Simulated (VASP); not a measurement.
# ZrNbTe3 (P3m1) in VASP: single point with PBE

Aim: the single point of ZrNbTe3 with PBE.

All numbers are computed with VASP 6.6.1; they aren't measurements. Logs are shortened: lines on timing, memory, paths and dates and some standing lists are left out, and cuts for length are marked.

**1. The cell of the first run**

It takes space group P3m1 (No. 156, trigonal). The conventional cell has a = 3.764 Å, b = 3.764 Å, c = 11.114 Å, α = 90.00°, β = 90.00°, γ = 120.00°. Within 3.8 Å of Zr (site symmetry 3m) lie 6 Te at 2.86 to 3.00 Å and 6 Zr at 3.76 Å. Nb (site symmetry 3m) has 6 Te at 2.82 to 2.84 Å and 6 Nb at 3.76 Å within 3.8 Å. Within 3.8 Å of Te (site symmetry 3m) lie 3 Nb at 2.84 Å and 3 Zr at 3.00 Å and 7 Te at 3.63 to 3.76 Å. Within 3.8 Å of Te (site symmetry 3m) lie 3 Zr at 2.86 Å and 6 Te at 3.76 Å. Within 3.8 Å of Te (site symmetry 3m) lie 3 Nb at 2.82 Å and 7 Te at 3.63 to 3.76 Å.

**2. Single point, PBE**

Contents of INCAR:

```
PREC = Accurate
ENCUT = 500
EDIFF = 1E-6
ISMEAR = 0
SIGMA = 0.1
LREAL = False
LASPH = True
NELM = 120
ALGO = Normal
ISIF = 2
LWAVE = False
LCHARG = True
GGA = PE
LELF = True
LVHAR = True
NBANDS = 30
GGA_COMPAT = False
```

Contents of KPOINTS:

```
regular mesh
0
Gamma
  6 6 2
```

Contents of POSCAR:

```
ZrNbTe3
1.0
    3.7636614672      0.0000000000      0.0000000000
   -1.8818307336      3.2594264419      0.0000000000
    0.0000000000      0.0000000000     11.1141145067
Zr Nb Te
1 1 3
Direct
    0.0000000000      0.0000000000      0.5236360590
    0.6666666667      0.3333333333      0.1721745640
    0.3333333333      0.6666666667      0.3372657719
    0.6666666667      0.3333333333      0.6916007931
    0.3333333333      0.6666666667      0.0103228120
```

Potentials or basis: VASP PAW PBE potentials, release 64 (Zr_sv, Nb_sv, Te).

Run with:

```sh
$ cat potpaw_PBE.64/Zr_sv/POTCAR potpaw_PBE.64/Nb_sv/POTCAR potpaw_PBE.64/Te/POTCAR > POTCAR
$ mpirun -np 1 vasp_std > vasp.out
```

OUTCAR:

```text
PREC = Accurate
   ENCUT = 500
   EDIFF = 1E-6
   ISMEAR = 0
   LREAL = False
   LASPH = True
   NELM = 120
   ISIF = 2
   GGA = PE

 ion  position               nearest neighbor table
   1  0.000  0.000  0.524-   4 2.86   4 2.86   4 2.86   3 3.00   3 3.00   3 3.00
   2  0.667  0.333  0.172-   5 2.82   5 2.82   5 2.82   3 2.84   3 2.84   3 2.84
   3  0.333  0.667  0.337-   2 2.84   2 2.84   2 2.84   1 3.00   1 3.00   1 3.00   5 3.63
   4  0.667  0.333  0.692-   1 2.86   1 2.86   1 2.86
   5  0.333  0.667  0.010-   2 2.82   2 2.82   2 2.82   3 3.63

  LATTYP: Found a hexagonal cell.
 ALAT       =     3.7636614672
 C/A-ratio  =     2.9530058969

  Lattice vectors:

 A1 = (   3.7636614672,   0.0000000000,   0.0000000000)
 A2 = (  -1.8818307336,   3.2594264419,   0.0000000000)
 A3 = (   0.0000000000,   0.0000000000,  11.1141145067)

Analysis of symmetry for initial positions (statically):
=====================================================================
 Subroutine PRICEL returns:
 Original cell was already a primitive cell.

 Routine SETGRP: Setting up the symmetry group for a
 hexagonal supercell.

 Subroutine GETGRP returns: Found  6 space group operations
 (whereof  6 operations were pure point group operations)
 out of a pool of 24 trial point group operations.

The static configuration has the point symmetry C_3v.

Analysis of symmetry for dynamics (positions and initial velocities):
=====================================================================
 Subroutine PRICEL returns:
 Original cell was already a primitive cell.

 Routine SETGRP: Setting up the symmetry group for a
 hexagonal supercell.

 Subroutine GETGRP returns: Found  6 space group operations
 (whereof  6 operations were pure point group operations)
 out of a pool of 24 trial point group operations.

The dynamic configuration has the point symmetry C_3v.

 Subroutine INISYM returns: Found  6 space group operations
 (whereof  6 operations are pure point group operations),
 and found     1 'primitive' translations

----------------------------------------------------------------------------------------

                                     Primitive cell

  volume of cell :     136.3410

  direct lattice vectors                    reciprocal lattice vectors
     3.763661467  0.000000000  0.000000000     0.265698711  0.153401222  0.000000000
    -1.881830734  3.259426442  0.000000000     0.000000000  0.306802444  0.000000000
     0.000000000  0.000000000 11.114114507     0.000000000  0.000000000  0.089975679

  length of vectors
     3.763661467  3.763661467 11.114114507     0.306802444  0.306802444  0.089975679

  position of ions in fractional coordinates (direct lattice)
     0.000000000  0.000000000  0.523636059
     0.666666667  0.333333333  0.172174564
     0.333333333  0.666666667  0.337265772
     0.666666667  0.333333333  0.691600793
     0.333333333  0.666666667  0.010322812

  ion indices of the primitive-cell ions
   primitive index   ion index
                 1           1
                 2           2
                 3           3
                 4           4
                 5           5

----------------------------------------------------------------------------------------

 KPOINTS: regular mesh

Automatic generation of k-mesh.
 Grid dimensions read from file:
 generate k-points for:    6    6    2

 Generating k-lattice:

  Cartesian coordinates                     Fractional coordinates (reciprocal lattice)
     0.044283118  0.025566870  0.000000000     0.166666667 -0.000000000  0.000000000
     0.000000000  0.051133741  0.000000000     0.000000000  0.166666667  0.000000000
     0.000000000  0.000000000  0.044987840     0.000000000  0.000000000  0.500000000

  Length of vectors
     0.051133741  0.051133741  0.044987840

  Shift w.r.t. Gamma in fractional coordinates (k-lattice)
     0.000000000  0.000000000  0.000000000

 Subroutine IBZKPT returns following result:
 ===========================================

 Found     14 irreducible k-points:

 Following reciprocal coordinates:
            Coordinates               Weight
  0.000000  0.000000  0.000000      1.000000
  0.166667  0.000000  0.000000      6.000000
  0.333333  0.000000  0.000000      6.000000
  0.500000  0.000000  0.000000      3.000000
  0.166667  0.166667  0.000000      6.000000
  0.333333  0.166667  0.000000     12.000000
  0.333333  0.333333  0.000000      2.000000
  0.000000  0.000000  0.500000      1.000000
  0.166667  0.000000  0.500000      6.000000
  0.333333  0.000000  0.500000      6.000000
  0.500000  0.000000  0.500000      3.000000
  0.166667  0.166667  0.500000      6.000000
  0.333333  0.166667  0.500000     12.000000
  0.333333  0.333333  0.500000      2.000000
   k-points           NKPTS =     14   k-points in BZ     NKDIM =     14   number of bands    NBANDS=     30
   number of dos      NEDOS =    301   number of ions     NIONS =      5
   total plane-waves  NPLWV =  65856
   dimension x,y,z NGX =    28 NGY =   28 NGZ =   84
   dimension x,y,z NGXF=    56 NGYF=   56 NGZF=  168
   ions per type =               1   1   3
   NGX,Y,Z   is equivalent  to a cutoff of  12.37, 12.37, 12.56 a.u.
   NGXF,Y,Z  is equivalent  to a cutoff of  24.74, 24.74, 25.13 a.u.
 SYSTEM =  unknown system
   PREC   = accura    normal or accurate (medium, high low for compatibility)
   ISTART =      0    job   : 0-new  1-cont  2-samecut
   ICHARG =      2    charge: 1-file 2-atom 10-const
   ISPIN  =      1    spin polarized calculation?
   LNONCOLLINEAR =      F non collinear calculations
   LSORBIT =      F    spin-orbit coupling
   LASPH  =      T    aspherical Exc in radial PAW
   ENCUT  =  500.0 eV  36.75 Ry    6.06 a.u.   6.86  6.86 20.26*2*pi/ulx,y,z
   NELM   =    120;   NELMIN=  2; NELMDL= -5     # of ELM steps
   EDIFF  = 0.1E-05   stopping-criterion for ELM
   LREAL  =      F    real-space projection
   EDIFFG = 0.1E-04   stopping-criterion for IOM
   NSW    =      0    number of steps for IOM
   IBRION =     -1    ionic relax: 0-MD 1-quasi-New 2-CG
   NFREE  =      0    steps in history (QN), initial steepest desc. (CG)
   ISIF   =      2    stress and relaxation
   ISYM   =      2    0-nonsym 1-usesym 2-fastsym
   POTIM  = 0.5000    time-step for ionic-motion
   TEBEG  =    0.0;   TEEND  =   0.0 temperature during run
   PSTRESS=    0.0 pullay stress
   NELECT =      43.0000    total number of electrons
   NUPDOWN=      -1.0000    fix difference up-down
   EMIN   =  10.00;   EMAX   =-10.00  energy-range for DOS
   EFERMI =   0.00;   METHOD = LEGACY
   ISMEAR =     0;   SIGMA  =   0.10  broadening in eV -4-tet -1-fermi 0-gaus
   EFERMI_NEDOS =   21; number of points for ismear=-14 and -15
   IALGO  =     38    algorithm
   IMIX   =      4    mixing-type and parameters
     AMIX     =   0.40;   BMIX     =  1.00
     AMIX_MAG =   1.60;   BMIX_MAG =  1.00
  volume/ion in A,a.u.               =      27.27       184.01
  Fermi-wavevector in a.u.,A,eV,Ry     =   1.114351  2.105819 16.895426  1.241779
  Thomas-Fermi vector in A             =   2.250945
   LORBIT       =      0    0 simple, 1 ext, 2 COOP (PROOUT), +10 PAW based schemes
   GGA     = PE    functional components
   LHFCALC =     F    Hartree Fock is set to
   AEXX    =    0.0000 exact exchange contribution
   IVDW    =     0    specifies the selected vdW correction
   LEPSILON=     F    determine dielectric tensor
   LRPA    =     F    only Hartree local field effects (RPA)
 non-spin polarized calculation
 Gauss-broadening in eV      SIGMA  =   0.10
  energy-cutoff  :      500.00
  volume of cell :      136.34
 maximum number of plane-waves:      3490
 NGX is ok and might be reduce to    28

 number of electron      43.0000001 magnetization

 Free energy of the ion-electron system (eV)
  ---------------------------------------------------
  ext. energy  EPLUGINS =         0.00000000
  ---------------------------------------------------
  free energy    TOTEN  =       -30.72220465 eV

  energy without entropy =      -30.69675033  energy(sigma->0) =      -30.70947749

 E-fermi :   7.9045     XC(G=0): -10.0426

 val. band max:        7.8951571034   @ k =   0.3333   0.1667   0.0000
 cond. band min:       7.9427876299   @ k =   0.1667   0.0000   0.0000
 fundamental gap:      0.0476305265
 Fermi energy:         7.9044941110

 k-point     1 :       0.0000    0.0000    0.0000
  band No.  band energies     occupation
      1     -47.5500      2.00000
      2     -41.6980      2.00000
      3     -23.6632      2.00000
      4     -23.5731      2.00000
      5     -23.5731      2.00000
      6     -19.7860      2.00000
[... 22 lines left out ...]
     29      11.4110      0.00000
     30      11.4366      0.00000

 k-point     2 :       0.1667    0.0000    0.0000
  band No.  band energies     occupation
      1     -47.5483      2.00000
      2     -41.6948      2.00000
      3     -23.6572      2.00000
      4     -23.5995      2.00000
      5     -23.5791      2.00000
      6     -19.7756      2.00000
[... 22 lines left out ...]
     29      10.7118      0.00000
     30      11.4273      0.00000

 k-point     3 :       0.3333    0.0000    0.0000
  band No.  band energies     occupation
      1     -47.5449      2.00000
      2     -41.6884      2.00000
      3     -23.6518      2.00000
      4     -23.6450      2.00000
      5     -23.5912      2.00000
      6     -19.8103      2.00000
[... 22 lines left out ...]
     29      11.2238      0.00000
     30      11.6582      0.00000

 k-point     4 :       0.5000    0.0000    0.0000
  band No.  band energies     occupation
      1     -47.5432      2.00000
      2     -41.6852      2.00000
      3     -23.6777      2.00000
      4     -23.6390      2.00000
      5     -23.5972      2.00000
      6     -19.8535      2.00000
[... 22 lines left out ...]
     29      11.1399      0.00000
     30      11.7214      0.00000

 k-point     5 :       0.1667    0.1667    0.0000
  band No.  band energies     occupation
      1     -47.5457      2.00000
      2     -41.6900      2.00000
      3     -23.6481      2.00000
      4     -23.6339      2.00000
      5     -23.5930      2.00000
      6     -19.7798      2.00000
[... 22 lines left out ...]
     29      10.8983      0.00000
     30      11.8516      0.00000

 k-point     6 :       0.3333    0.1667    0.0000
  band No.  band energies     occupation
      1     -47.5432      2.00000
      2     -41.6852      2.00000
      3     -23.6647      2.00000
      4     -23.6390      2.00000
      5     -23.6103      2.00000
      6     -19.8307      2.00000
[... 22 lines left out ...]
     29      10.6644      0.00000
     30      11.8401      0.00000

 k-point     7 :       0.3333    0.3333    0.0000
  band No.  band energies     occupation
      1     -47.5423      2.00000
      2     -41.6836      2.00000
      3     -23.6541      2.00000
      4     -23.6371      2.00000
      5     -23.6360      2.00000
      6     -19.8020      2.00000
[... 22 lines left out ...]
     29      11.1374      0.00000
     30      11.5296      0.00000

 k-point     8 :       0.0000    0.0000    0.5000
  band No.  band energies     occupation
      1     -47.5500      2.00000
      2     -41.6980      2.00000
      3     -23.6632      2.00000
      4     -23.5731      2.00000
      5     -23.5731      2.00000
      6     -19.7860      2.00000
[... 22 lines left out ...]
     29      11.4526      0.00000
     30      11.4532      0.00000

 k-point     9 :       0.1667    0.0000    0.5000
  band No.  band energies     occupation
      1     -47.5483      2.00000
      2     -41.6948      2.00000
      3     -23.6572      2.00000
      4     -23.5995      2.00000
      5     -23.5791      2.00000
      6     -19.7756      2.00000
[... 22 lines left out ...]
     29      10.5826      0.00000
     30      11.4210      0.00000

 k-point    10 :       0.3333    0.0000    0.5000
  band No.  band energies     occupation
      1     -47.5449      2.00000
      2     -41.6884      2.00000
      3     -23.6518      2.00000
      4     -23.6451      2.00000
      5     -23.5912      2.00000
      6     -19.8103      2.00000
[... 22 lines left out ...]
     29      11.1625      0.00000
     30      11.8594      0.00000

 k-point    11 :       0.5000    0.0000    0.5000
  band No.  band energies     occupation
      1     -47.5432      2.00000
      2     -41.6852      2.00000
      3     -23.6777      2.00000
      4     -23.6390      2.00000
      5     -23.5972      2.00000
      6     -19.8535      2.00000
[... 22 lines left out ...]
     29      11.0896      0.00000
     30      11.9913      0.00000

 k-point    12 :       0.1667    0.1667    0.5000
  band No.  band energies     occupation
      1     -47.5457      2.00000
      2     -41.6900      2.00000
      3     -23.6481      2.00000
      4     -23.6339      2.00000
      5     -23.5930      2.00000
      6     -19.7798      2.00000
[... 22 lines left out ...]
     29      10.8449      0.00000
     30      11.6536      0.00000

 k-point    13 :       0.3333    0.1667    0.5000
  band No.  band energies     occupation
      1     -47.5432      2.00000
      2     -41.6852      2.00000
      3     -23.6647      2.00000
      4     -23.6390      2.00000
      5     -23.6103      2.00000
      6     -19.8307      2.00000
[... 22 lines left out ...]
     29      10.7351      0.00000
     30      11.8599      0.00000

 k-point    14 :       0.3333    0.3333    0.5000
  band No.  band energies     occupation
      1     -47.5423      2.00000
      2     -41.6836      2.00000
      3     -23.6541      2.00000
      4     -23.6371      2.00000
      5     -23.6360      2.00000
      6     -19.8020      2.00000
[... 22 lines left out ...]
     29      10.8295      0.00000
     30      11.5113      0.00000

------------------------ aborting loop because EDIFF is reached ----------------------------------------

  FORCE on cell =-STRESS in cart. coord.  units (eV):
  Direction    XX          YY          ZZ          XY          YZ          ZX
  --------------------------------------------------------------------------------------
  -------------------------------------------------------------------------------------
  Total       -0.1435198     -0.1435198      0.2973605     -0.0000000     -0.0000000      0.0000000
  in kB       -1.6865366     -1.6865366      3.4943570     -0.0000000     -0.0000000      0.0000000
  external PRESSURE =       0.0404279 kB  Pullay stress =       0.0000000 kB

 VOLUME and BASIS-vectors are now :
 -----------------------------------------------------------------------------
  energy-cutoff  :      500.00
  volume of cell :      136.34
      direct lattice vectors                 reciprocal lattice vectors
     3.763661467  0.000000000  0.000000000     0.265698711  0.153401222  0.000000000
    -1.881830734  3.259426442  0.000000000     0.000000000  0.306802444  0.000000000
     0.000000000  0.000000000 11.114114507     0.000000000  0.000000000  0.089975679

 POSITION                                       TOTAL-FORCE (eV/Angst)
 -----------------------------------------------------------------------------------
      0.00000      0.00000      5.81975         0.000000     -0.000000      0.165337
      1.88183      1.08648      1.91357        -0.000000      0.000000      0.010564
     -0.00000      2.17295      3.74841         0.000000     -0.000000     -0.135930
      1.88183      1.08648      7.68653         0.000000     -0.000000      0.008115
     -0.00000      2.17295      0.11473        -0.000000     -0.000000     -0.048086
 -----------------------------------------------------------------------------------
    total drift:                               -0.000001      0.000000      0.000341

  FREE ENERGIE OF THE ION-ELECTRON SYSTEM (eV)
  ---------------------------------------------------
  free  energy   TOTEN  =       -30.7222046471 eV

  energy  without entropy=      -30.6967503289  energy(sigma->0) =      -30.70947749
```

Wall time 66 s (1 thread of Intel Xeon 8481C, shared host); peak memory 0.27 GiB.

Results:

```
Free energy            : -30.7222 eV
Pressure               : 0.0 GPa
Largest force          : 0.165 eV/Å
Band gap on the k mesh : zero (an odd number of electrons rules out a gap without spin polarisation)
```

Forces in eV/Å, atoms in the order of the input:
```
Zr   0.000  0.000  0.165
Nb   0.000  0.000  0.011
Te   0.000  0.000 -0.136
Te   0.000  0.000  0.008
Te   0.000  0.000 -0.048
```

Caveat: spin-orbit coupling is left out, which moves the levels of the heavy elements; this functional lacks dispersion, which binds layers or chains, so the pressure and a relaxed spacing across them are unreliable; an odd number of electrons without spin polarisation forces a metal; a magnetic or distorted state may lie lower.

The gap in the log of VASP goes by the Fermi energy; the results here count the filled bands.